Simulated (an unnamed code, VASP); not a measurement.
**ZnO: VASP beside the unnamed code**

```
Zn O
1.0
     1.61250   -2.79280    0.00000
     1.61250    2.79280    0.00000
     0.00000    0.00000    5.19703
Zn O
2 2
Direct
  0.83333 0.16667 0.99781
  0.16667 0.83333 0.49781
  0.16668 0.83332 0.87719
  0.83332 0.16668 0.37719
```

Alike in both runs: task single point; functional r2SCAN; dispersion rVV10; k mesh 12 × 12 × 6; occupations fermi-dirac, width 0.03 eV; no spin polarisation.

```csv
,VASP,unnamed code
version,VASP 6.6.1,unnamed code
potentials or method,"VASP PAW PBE potentials, release 64 (Zn, O)","plane waves, PAW"
plane-wave cutoff (eV),660,500
valence electrons in the cell,36,36
```

```csv
,VASP,unnamed code,unnamed code less VASP
gap on the k mesh at the Fermi level (eV),1.19,1.19,-0.001
pressure (GPa),0.8,0.0,-0.78
```

VASP's potentials were made for PBE, not for r2SCAN.

Cost of the runs:

|  | VASP | unnamed code |
| --- | --- | --- |
| wall time | not given | 17 s |
| run on | 1 core | 2 threads |
| processor | virtual AMD Turin | Intel Xeon 6975P-C (Granite Rapids) |
| launch command | `mpirun -np 1 vasp_std > vasp.out` | `dft run input.yaml --threads 2 --pin off --max-ram 2211MiB --backend cpu --events-out ev --progress --plain --runs-dir out` |

Each run was timed once on a host shared with other jobs, which can slow it. A run may also have computed things that aren't shown. The unnamed code was a development build.
